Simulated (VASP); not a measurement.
**LiTaO3: single point with r2SCAN**

Crystal: LiTaO3.

```
Li Ta O
1.0
     2.61834    1.51170    4.69081
    -2.61834    1.51170    4.69081
     0.00000   -3.02340    4.69081
Li Ta O
2 2 6
Direct
  0.77943 0.77943 0.77943
  0.27943 0.27943 0.27943
  0.49651 0.49651 0.49651
  0.99651 0.99651 0.99651
  0.61240 0.22174 0.86192
  0.86192 0.61240 0.22174
  0.11240 0.36192 0.72174
  0.22174 0.86192 0.61240
  0.72174 0.11240 0.36192
  0.36192 0.72174 0.11240
```

| Item | Value |
| --- | --- |
| Program | VASP 6.6.1 |
| Task | single point |
| Functional | r2SCAN |
| Potentials or basis | VASP PAW PBE potentials, release 64 (Li_sv, Ta_pv, O) |
| Cutoff | 830 eV |
| k mesh | 6 × 6 × 6 |
| Occupations | gaussian, width 0.01 eV |
| Spin | no spin polarisation |

```yaml
Pressure: -11.5 GPa
Largest_force: 0.559 eV/Å
Band_gap_on_the_k_mesh: 4.07 eV (least direct gap 4.08 eV)
```

Forces on the atoms (eV/Å):
```
Li   0.000  0.000 -0.016
Li   0.000  0.000 -0.016
Ta   0.000  0.000  0.273
Ta   0.000  0.000  0.273
O   -0.055  0.550 -0.086
O   -0.449 -0.322 -0.086
O    0.449 -0.322 -0.086
O    0.504 -0.228 -0.086
O    0.055  0.550 -0.086
O   -0.504 -0.228 -0.086
```

Stress tensor (GPa, compression positive):
```
-11.80   0.00   0.00
  0.00 -11.80   0.00
  0.00   0.00 -10.98
```

Levels at points of the mesh, in eV from the valence-band top:
```
           k point  band 29  band 30  band 31  band 32  band 33  band 34  band 35  band 36
(0.00, 0.00, 0.00)    -0.49    -0.37    -0.02    -0.02     4.07     4.07     4.39     5.87
(0.50, 0.00, 0.00)    -0.34    -0.34    -0.23    -0.23     4.76     4.76     5.42     5.42
(0.50, 0.50, 0.00)    -0.97    -0.55    -0.46    -0.24     4.11     4.68     5.20     5.31
(0.50, 0.50, 0.50)    -0.28    -0.28    -0.28    -0.28     5.34     5.34     5.57     5.57
```

Wall time 65 min on 1 thread of Intel Xeon 8259CL (shared host), peak memory 0.59 GiB.

Caveat: the cell stands under tension; the PAW data sets were made with another functional, which shifts forces and pressure a little; spin-orbit coupling is left out, which moves the levels of the heavy elements. A k mesh can miss the band edges.
